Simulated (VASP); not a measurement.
Input of a VASP 6.6.1 run:

The input INCAR:

```
SYSTEM = Tc
PREC = Accurate ; ENCUT = 500
EDIFF = 1E-6 ; ISMEAR = 1
SIGMA = 0.1 ; LREAL = .False.
LASPH = .True. ; NELM = 120
ALGO = Normal ; ISIF = 2
LWAVE = .False. ; LCHARG = .True.
GGA = PE ; LELF = .True.
LVHAR = .True. ; NBANDS = 12
GGA_COMPAT = .False.
```

File KPOINTS:

```
Automatic mesh
0
Gamma
  10 10 5
  0 0 0
```

The input POSCAR:

```
Tc
1.0
    2.7399100000      0.0000000000      0.0000000000
   -1.3699500000      2.3728300000      0.0000000000
    0.0000000000      0.0000000000      4.3554600000
Tc
1
Direct
    0.3333333333      0.6666666667      0.0000000000
```

Potentials or basis: VASP PAW PBE potentials, release 64 (Tc_pv).

Run with:

```console
$ cat potpaw_PBE.64/Tc_pv/POTCAR > POTCAR
$ mpirun -np 1 vasp_std > vasp.out
```

(1) What does it give for the band gap on the k mesh?

(2) Estimate the pressure.

Answers

(1) zero (an odd number of electrons rules out a gap without spin polarisation).

(2) -19.6 GPa.

Caveat: the cell stands under tension.

The PBE single point behind this needed 9.7 s (wall time) on one MPI rank of Intel Xeon Platinum 8259CL (Skylake/Cascade Lake). The host was shared, so the time is rough.
